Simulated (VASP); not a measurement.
# C6F in VASP: a series of runs

Runs on C6F. Level: PBE. Tasks: single point.

Program: VASP 6.6.1. These are calculated values, not measurements. Logs are shortened: lines on timing, memory, paths and dates and some standing lists are left out, and cuts for length are marked.

### 1 The cell of the first run

The cell holds a wire or tube with vacuum around it, 14 atoms: a = 4.933 Å, b = 8.872 Å, c = 22.791 Å, α = 90.00°, β = 90.00°, γ = 97.99°.

### 2 Single point, PBE

Input file INCAR:

```
SYSTEM = C6F
ALGO = Normal ; DIPOL = 0.5 0.5 0.303
EDIFF = 1E-6 ; ENCUT = 520
GGA = PE ; IDIPOL = 3
ISIF = 2 ; ISMEAR = 0
LASPH = .TRUE. ; LCHARG = .FALSE.
LDIPOL = .TRUE. ; LREAL = .FALSE.
LWAVE = .FALSE. ; NBANDS = 44
NELM = 60 ; PREC = Accurate
SIGMA = 0.1
```

Input file KPOINTS:

```
k-points
0
G
  6 3 1
  0 0 0
```

Input file POSCAR:

```
C6F
1.0
    4.9326910638      0.0000000000      0.0000000000
   -1.2331727660      8.7858796651      0.0000000000
    0.0000000000      0.0000000000     22.7907133841
C F
12 2
Direct
    0.0197005045      0.0788020181      0.1755100831
    0.5197005045      0.0788020181      0.1755100831
    0.2746256306      0.0985025226      0.2058124647
    0.7746256306      0.0985025226      0.2058124647
    0.2844758829      0.1379035317      0.2664172279
    0.7844758829      0.1379035317      0.2664172279
    0.0392967069      0.1571967486      0.2959398808
    0.5392967069      0.1571967486      0.2959398808
    0.0496769807      0.1987213712      0.3592739175
    0.5496769807      0.1987213712      0.3592739175
    0.3040736564      0.2163109051      0.3857147091
    0.8040736564      0.2163109051      0.3857147091
    0.3040736564      0.1362838601      0.4348575324
    0.3040736564      0.2963379502      0.4348575324
```

Potentials or basis: VASP PAW PBE potentials, release 64 (C, F).

Launch:

```
> cat potpaw_PBE.64/C/POTCAR potpaw_PBE.64/F/POTCAR > POTCAR
> mpirun -np 1 vasp_std > vasp.out
```

OUTCAR:

```text
SYSTEM = C6F
   EDIFF = 1E-6
   ENCUT = 520
   GGA = PE
   ISIF = 2
   ISMEAR = 0
   LASPH = .TRUE.
   LREAL = .FALSE.
   NELM = 60
   PREC = Accurate

 ion  position               nearest neighbor table
   1  0.020  0.079  0.176-   3 1.42   4 1.42
   2  0.520  0.079  0.176-   4 1.42   3 1.42
   3  0.275  0.099  0.206-   1 1.42   5 1.42   2 1.42
   4  0.775  0.099  0.206-   2 1.42   6 1.42   1 1.42
   5  0.284  0.138  0.266-   8 1.41   7 1.41   3 1.42
   6  0.784  0.138  0.266-   7 1.41   8 1.41   4 1.42
   7  0.039  0.157  0.296-   6 1.41   5 1.41   9 1.49
   8  0.539  0.157  0.296-   5 1.41   6 1.41  10 1.49
   9  0.050  0.199  0.359-  11 1.38  12 1.38   7 1.49
  10  0.550  0.199  0.359-  12 1.38  11 1.38   8 1.49
  11  0.304  0.216  0.386-  13 1.33  14 1.33   9 1.38  10 1.38
  12  0.804  0.216  0.386-  10 1.38   9 1.38
  13  0.304  0.136  0.435-  11 1.33  14 1.42
  14  0.304  0.296  0.435-  11 1.33  13 1.42

  LATTYP: Found a simple monoclinic cell.
 ALAT       =     4.9326910638
 B/A-ratio  =     4.6203407206
 C/A-ratio  =     1.7986126828
 COS(beta)  =    -0.1389960175

  Lattice vectors:

 A1 = (   4.9326910638,   0.0000000000,   0.0000000000)
 A2 = (   0.0000000000,   0.0000000000, -22.7907133841)
 A3 = (  -1.2331727660,   8.7858796651,   0.0000000000)

Analysis of symmetry for initial positions (statically):
=====================================================================
 Subroutine PRICEL returns:
 Original cell was already a primitive cell.

 Routine SETGRP: Setting up the symmetry group for a
 simple monoclinic supercell.

 Subroutine GETGRP returns: Found  1 space group operations
 (whereof  1 operations were pure point group operations)
 out of a pool of  4 trial point group operations.

The static configuration has the point symmetry C_1 .

Analysis of symmetry for dynamics (positions and initial velocities):
=====================================================================
 Subroutine PRICEL returns:
 Original cell was already a primitive cell.

 Routine SETGRP: Setting up the symmetry group for a
 simple monoclinic supercell.

 Subroutine GETGRP returns: Found  1 space group operations
 (whereof  1 operations were pure point group operations)
 out of a pool of  4 trial point group operations.

The dynamic configuration has the point symmetry C_1 .

 Subroutine INISYM returns: Found  1 space group operations
 (whereof  1 operations are pure point group operations),
 and found     1 'primitive' translations

----------------------------------------------------------------------------------------

                                     Primitive cell

  volume of cell :     987.7046

  direct lattice vectors                    reciprocal lattice vectors
     4.932691064  0.000000000  0.000000000     0.202729096  0.028454749  0.000000000
    -1.233172766  8.785879665  0.000000000     0.000000000  0.113818996  0.000000000
     0.000000000  0.000000000 22.790713384     0.000000000  0.000000000  0.043877521

  length of vectors
     4.932691064  8.872000708 22.790713384     0.204716289  0.113818996  0.043877521

  position of ions in fractional coordinates (direct lattice)
     0.019700505  0.078802018  0.175510083
     0.519700505  0.078802018  0.175510083
     0.274625631  0.098502523  0.205812465
     0.774625631  0.098502523  0.205812465
     0.284475883  0.137903532  0.266417228
     0.784475883  0.137903532  0.266417228
     0.039296707  0.157196749  0.295939881
     0.539296707  0.157196749  0.295939881
     0.049676981  0.198721371  0.359273917
     0.549676981  0.198721371  0.359273917
     0.304073656  0.216310905  0.385714709
     0.804073656  0.216310905  0.385714709
     0.304073656  0.136283860  0.434857532
     0.304073656  0.296337950  0.434857532

  ion indices of the primitive-cell ions
   primitive index   ion index
                 1           1
                 2           2
                 3           3
                 4           4
                 5           5
                 6           6
                 7           7
                 8           8
                 9           9
                10          10
                11          11
                12          12
                13          13
                14          14

----------------------------------------------------------------------------------------

 KPOINTS: k-points

Automatic generation of k-mesh.
 Grid dimensions read from file:
 generate k-points for:    6    3    1

 Generating k-lattice:

  Cartesian coordinates                     Fractional coordinates (reciprocal lattice)
     0.033788183  0.004742458  0.000000000     0.166666667  0.000000000  0.000000000
     0.000000000  0.037939665  0.000000000     0.000000000  0.333333333  0.000000000
     0.000000000  0.000000000  0.043877521     0.000000000  0.000000000  1.000000000

  Length of vectors
     0.034119382  0.037939665  0.043877521

  Shift w.r.t. Gamma in fractional coordinates (k-lattice)
     0.000000000  0.000000000  0.000000000

 Subroutine IBZKPT returns following result:
 ===========================================

 Found     10 irreducible k-points:

 Following reciprocal coordinates:
            Coordinates               Weight
  0.000000  0.000000  0.000000      1.000000
  0.166667  0.000000  0.000000      2.000000
  0.333333  0.000000  0.000000      2.000000
  0.500000  0.000000  0.000000      1.000000
  0.000000  0.333333  0.000000      2.000000
  0.166667  0.333333  0.000000      2.000000
  0.333333  0.333333  0.000000      2.000000
  0.500000  0.333333  0.000000      2.000000
 -0.333333  0.333333  0.000000      2.000000
 -0.166667  0.333333  0.000000      2.000000
   k-points           NKPTS =     10   k-points in BZ     NKDIM =     10   number of bands    NBANDS=     44
   number of dos      NEDOS =    301   number of ions     NIONS =     14
   total plane-waves  NPLWV = 504000
   dimension x,y,z NGX =    40 NGY =   70 NGZ =  180
   dimension x,y,z NGXF=    80 NGYF=  140 NGZF=  360
   ions per type =              12   2
   NGX,Y,Z   is equivalent  to a cutoff of  13.48, 13.12, 13.13 a.u.
   NGXF,Y,Z  is equivalent  to a cutoff of  26.96, 26.23, 26.26 a.u.
 SYSTEM =  C6F
   PREC   = accura    normal or accurate (medium, high low for compatibility)
   ISTART =      0    job   : 0-new  1-cont  2-samecut
   ICHARG =      2    charge: 1-file 2-atom 10-const
   ISPIN  =      1    spin polarized calculation?
   LNONCOLLINEAR =      F non collinear calculations
   LSORBIT =      F    spin-orbit coupling
   LASPH  =      T    aspherical Exc in radial PAW
   ENCUT  =  520.0 eV  38.22 Ry    6.18 a.u.   9.17 16.50 42.38*2*pi/ulx,y,z
   NELM   =     60;   NELMIN=  2; NELMDL= -5     # of ELM steps
   EDIFF  = 0.1E-05   stopping-criterion for ELM
   LREAL  =      F    real-space projection
   EDIFFG = 0.1E-04   stopping-criterion for IOM
   NSW    =      0    number of steps for IOM
   IBRION =     -1    ionic relax: 0-MD 1-quasi-New 2-CG
   NFREE  =      0    steps in history (QN), initial steepest desc. (CG)
   ISIF   =      2    stress and relaxation
   ISYM   =      2    0-nonsym 1-usesym 2-fastsym
   POTIM  = 0.5000    time-step for ionic-motion
   TEBEG  =    0.0;   TEEND  =   0.0 temperature during run
   PSTRESS=    0.0 pullay stress
   NELECT =      62.0000    total number of electrons
   NUPDOWN=      -1.0000    fix difference up-down
   EMIN   =  10.00;   EMAX   =-10.00  energy-range for DOS
   EFERMI =   0.00;   METHOD = LEGACY
   ISMEAR =     0;   SIGMA  =   0.10  broadening in eV -4-tet -1-fermi 0-gaus
   EFERMI_NEDOS =   21; number of points for ismear=-14 and -15
   IALGO  =     38    algorithm
   IMIX   =      4    mixing-type and parameters
     AMIX     =   0.40;   BMIX     =  1.00
     AMIX_MAG =   1.60;   BMIX_MAG =  1.00
  volume/ion in A,a.u.               =      70.55       476.10
  Fermi-wavevector in a.u.,A,eV,Ry     =   0.650623  1.229500  5.759494  0.423311
  Thomas-Fermi vector in A             =   1.719962
   LORBIT       =      0    0 simple, 1 ext, 2 COOP (PROOUT), +10 PAW based schemes
   GGA     = PE    functional components
   LHFCALC =     F    Hartree Fock is set to
   AEXX    =    0.0000 exact exchange contribution
   IVDW    =     0    specifies the selected vdW correction
   LEPSILON=     F    determine dielectric tensor
   LRPA    =     F    only Hartree local field effects (RPA)
 non-spin polarized calculation
 Gauss-broadening in eV      SIGMA  =   0.10
  energy-cutoff  :      520.00
  volume of cell :      987.70
 maximum number of plane-waves:     26638
 NGX is ok and might be reduce to    40

 dipolmoment           0.000000      0.000000      0.140130 electrons x Angstroem

 number of electron      62.0000000 magnetization

 dipolmoment           0.000000      0.000000     -0.092655 electrons x Angstroem

 Free energy of the ion-electron system (eV)
  ---------------------------------------------------
  ext. energy  EPLUGINS =         0.00000000
  ---------------------------------------------------
  free energy    TOTEN  =       -99.81978199 eV

  energy without entropy =      -99.74853593  energy(sigma->0) =      -99.78415896

 E-fermi :  -4.6275     XC(G=0):  -1.9679

 val. band max:       -4.6487577618   @ k =   0.5000   0.0000   0.0000
 cond. band min:      -4.5988186467   @ k =   0.5000   0.0000   0.0000
 fundamental gap:      0.0499391151
 Fermi energy:        -4.6275329433

 k-point     1 :       0.0000    0.0000    0.0000
  band No.  band energies     occupation
      1     -35.8908      2.00000
      2     -28.2450      2.00000
      3     -23.2694      2.00000
      4     -21.7543      2.00000
      5     -19.5185      2.00000
      6     -19.3526      2.00000
[... 35 lines left out ...]
     42       1.7294      0.00000
     43       1.7678      0.00000

 k-point     2 :       0.1667    0.0000    0.0000
  band No.  band energies     occupation
      1     -35.8906      2.00000
      2     -28.2450      2.00000
      3     -23.1525      2.00000
      4     -21.6537      2.00000
      5     -20.3903      2.00000
      6     -19.4089      2.00000
[... 35 lines left out ...]
     42       1.8746      0.00000
     43       1.9164      0.00000

 k-point     3 :       0.3333    0.0000    0.0000
  band No.  band energies     occupation
      1     -35.8902      2.00000
      2     -28.2449      2.00000
      3     -22.8050      2.00000
      4     -21.4842      2.00000
      5     -21.2477      2.00000
      6     -20.0516      2.00000
[... 274 lines left out ...]
      5     -21.2477      2.00000
      6     -20.0516      2.00000
[... 35 lines left out ...]
     42       2.3743      0.00000
     43       2.4083      0.00000

 k-point    10 :      -0.1667    0.3333    0.0000
  band No.  band energies     occupation
      1     -35.8905      2.00000
      2     -28.2450      2.00000
      3     -23.1525      2.00000
      4     -21.6537      2.00000
      5     -20.3903      2.00000
      6     -19.4089      2.00000
[... 35 lines left out ...]
     42       1.8272      0.00000
     43       1.9795      0.00000
 [bands above 43 left out]

------------------------ aborting loop because EDIFF is reached ----------------------------------------

 vacuum level on the upper side and lower side of the slab       (xc-potential included)        -0.292         0.096

  FORCE on cell =-STRESS in cart. coord.  units (eV):
  Direction    XX          YY          ZZ          XY          YZ          ZX
  --------------------------------------------------------------------------------------
  -------------------------------------------------------------------------------------
  Total        5.3420146     37.9004924      9.9171521     -4.3430038     -0.5124528     -0.0836641
  in kB        8.6653991     61.4792199     16.0868300     -7.0448818     -0.8312610     -0.1357134
  external PRESSURE =      28.7438163 kB  Pullay stress =       0.0000000 kB

 VOLUME and BASIS-vectors are now :
 -----------------------------------------------------------------------------
  energy-cutoff  :      520.00
  volume of cell :      987.70
      direct lattice vectors                 reciprocal lattice vectors
     4.932691064  0.000000000  0.000000000     0.202729096  0.028454749  0.000000000
    -1.233172766  8.785879665  0.000000000     0.000000000  0.113818996  0.000000000
     0.000000000  0.000000000 22.790713384     0.000000000  0.000000000  0.043877521

 POSITION                                       TOTAL-FORCE (eV/Angst)
 -----------------------------------------------------------------------------------
     -0.00000      0.69235      4.00000        -0.171787      0.475614      1.792223
      2.46635      0.69235      4.00000         0.169531      0.406284      1.800174
      1.23317      0.86543      4.69061        -0.000684     -0.832455     -3.386324
      3.69952      0.86543      4.69061         0.000760     -0.718854     -2.913027
      1.23317      1.21160      6.07184        -0.021694      0.304762      1.119925
      3.69952      1.21160      6.07184         0.024129      0.221156      1.134001
     -0.00001      1.38111      6.74468        -0.222799      0.274336      1.061942
      2.46633      1.38111      6.74468         0.205962      0.382328      1.072064
     -0.00002      1.74594      8.18811        -3.366604     -0.495441     -3.872770
      2.46633      1.74594      8.18811         3.586493      0.243481     -4.107074
      1.23315      1.90048      8.79071        -0.255030     -0.375339     -0.249904
      3.69950      1.90048      8.79071         0.037042      0.135367      0.131182
      1.33184      1.19737      9.91071         3.079442    -27.186941      4.116331
      1.13447      2.60359      9.91071        -3.064762     27.165702      2.301256
 -----------------------------------------------------------------------------------
    total drift:                                0.002669     -0.000445      0.000410

  FREE ENERGIE OF THE ION-ELECTRON SYSTEM (eV)
  ---------------------------------------------------
  free  energy   TOTEN  =       -99.8197819900 eV

  energy  without entropy=      -99.7485359325  energy(sigma->0) =      -99.78415896

 vacuum level on the upper side and lower side of the slab         1.088         1.487
```

Wall time 15 min (1 thread of Intel Xeon 6975P-C (Granite Rapids), shared host); peak memory 1.1 GiB.

What came out:

```
Free energy            : -99.8198 eV
Largest force          : 27.669 eV/Å
Band gap on the k mesh : 0.02 eV
```

Forces in eV/Å, atoms in the order of the input:
```
C    -0.172   0.476   1.792
C     0.170   0.406   1.800
C    -0.001  -0.832  -3.386
C     0.001  -0.719  -2.913
C    -0.022   0.305   1.120
C     0.024   0.221   1.134
C    -0.223   0.274   1.062
C     0.206   0.382   1.072
C    -3.367  -0.495  -3.873
C     3.586   0.243  -4.107
C    -0.255  -0.375  -0.250
C     0.037   0.135   0.131
F     3.079 -27.187   4.116
F    -3.065  27.166   2.301
```

Caveat: the smearing spreads over this small gap.

### 3 Single point, PBE

Input file INCAR:

```
SYSTEM = C6F
PREC = Accurate
ENCUT = 520
EDIFF = 1E-6
ISMEAR = 0
SIGMA = 0.1
LREAL = .False.
LASPH = .True.
NELM = 60
ALGO = Normal
ISIF = 2
LWAVE = .False.
LCHARG = .False.
LDIPOL = .True.
IDIPOL = 3
DIPOL = 0.5 0.5 0.303
GGA = PE
NBANDS = 44
```

Input file KPOINTS:

```
regular mesh
0
Gamma
  6 3 1
  0 0 0
```

Changes to POSCAR since step 2:

```diff
@@ -20,3 +20,3 @@
     0.8040736564      0.2163109051      0.3857147091
-    0.3040736564      0.1362838601      0.4348575324
-    0.3040736564      0.2963379502      0.4348575324
+    0.3040736564      0.1161080277      0.4348575324
+    0.3040736564      0.3165137826      0.4348575324
```

Potentials or basis: VASP PAW PBE potentials, release 64 (C, F).

Launch:

```
> cat potpaw_PBE.64/C/POTCAR potpaw_PBE.64/F/POTCAR > POTCAR
> mpirun -np 1 vasp_std > vasp.out
```

Wall time 13 min (1 thread of Intel Xeon 6975P-C (Granite Rapids), shared host); peak memory 1.1 GiB.

Results (log left out):

```
Free energy            : -105.6429 eV
Largest force          : 7.812 eV/Å
Band gap on the k mesh : zero (bands 31 and 32 overlap by 0.02 eV)
```

Forces on the atoms (eV/Å):
```
C   -0.161  0.419  1.627
C    0.158  0.428  1.613
C   -0.001 -0.786 -2.963
C    0.002 -0.683 -2.732
C   -0.029  0.281  1.018
C    0.028  0.170  0.985
C   -0.502  0.346  1.270
C    0.484  0.354  1.320
C   -3.260 -0.465 -3.314
C    3.414  0.313 -3.490
C   -0.264  0.140  7.584
C    0.060 -0.113 -0.756
F    0.466 -7.792 -0.294
F   -0.395  7.388 -1.868
```

Levels at points of the mesh, in eV from the Fermi level:
```
           k point  band 27  band 28  band 29  band 30  band 31  band 32  band 33  band 34  band 35  band 36
(0.00, 0.00, 0.00)    -2.07    -1.63    -0.87    -0.33    -0.29     0.44     0.94     2.33     2.62     2.98
(0.50, 0.00, 0.00)    -2.57    -1.37    -0.99    -0.19    -0.08    -0.04     0.06     3.07     3.69     5.67
```

### 4 Single point, PBE

Input file INCAR:

```
  ALGO = Normal
  DIPOL = 0.5 0.5 0.307
  EDIFF = 1E-6
  ENCUT = 520
  GGA = PE
  IDIPOL = 3
  ISIF = 2
  ISMEAR = 0
  LASPH = True
  LCHARG = False
  LDIPOL = True
  LREAL = False
  LWAVE = False
  NBANDS = 44
  NELM = 100
  PREC = Accurate
  SIGMA = 0.1
```

Input file KPOINTS:

```
k-points
0
Gamma
  6 3 1
```

Changes to POSCAR since step 3:

```diff
@@ -20,3 +20,3 @@
     0.8040736564      0.2163109051      0.3857147091
-    0.3040736564      0.1161080277      0.4348575324
-    0.3040736564      0.3165137826      0.4348575324
+    0.3040736564      0.1161080277      0.4629391457
+    0.3040736564      0.3165137826      0.4629391457
```

Launch:

```
> cat potpaw_PBE.64/C/POTCAR potpaw_PBE.64/F/POTCAR > POTCAR
> mpirun -np 1 vasp_std > vasp.out
```

Run time: 15 min. Hardware: 1 thread of Intel Xeon 6975P-C (Granite Rapids), shared host; peak memory 1.1 GiB.

It converged, with:

- Free energy: -102.7437 eV
- Largest force: 3.895 eV/Å
- Band gap on the k mesh: zero (filled and empty bands touch)

Forces on the atoms (eV/Å):
```
C   -0.186  0.450  1.859
C    0.186  0.440  1.859
C    0.000 -0.890 -3.658
C    0.000 -0.681 -2.741
C   -0.006  0.334  1.350
C    0.008  0.314  1.221
C    0.123  0.187  0.505
C   -0.127  0.243  0.503
C   -1.117 -0.020 -0.221
C    1.161  0.108 -0.262
C   -0.071 -0.397  3.822
C    0.003  0.017  0.067
F    0.359 -3.060 -1.786
F   -0.333  2.954 -2.517
```

Levels at points of the mesh, in eV from the Fermi level:
| k point | band 28 | band 29 | band 30 | band 31 | band 32 | band 33 | band 34 | band 35 |
| --- | --- | --- | --- | --- | --- | --- | --- | --- |
| (0.00, 0.00, 0.00) | -1.58 | -0.40 | -0.31 | -0.03 | 0.13 | 0.55 | 0.96 | 1.61 |
| (0.50, 0.00, 0.00) | -1.46 | -1.24 | -0.09 | -0.05 | -0.02 | 0.07 | 1.49 | 2.97 |

### 5 Summary

```csv
cell,gap on the mesh (eV),largest force (eV/Å)
"as given, atomic positions A",0.02,27.67
"as given, atomic positions B",none,7.81
"as given, atomic positions C",none,3.89
```

Alike in all rows: task single point; level PBE; potentials or basis VASP PAW PBE potentials, release 64 (C, F); no spin polarisation; k mesh 6 × 3 × 1; cutoff (eV) 520; smearing gaussian 0.1 eV.

Caveats: the smearing spreads over this small gap (at least some runs).

Total energies depend on the potentials used, so only differences within one code and one set of settings carry meaning.

The gap in the log of VASP goes by the Fermi energy; the results here count the filled bands.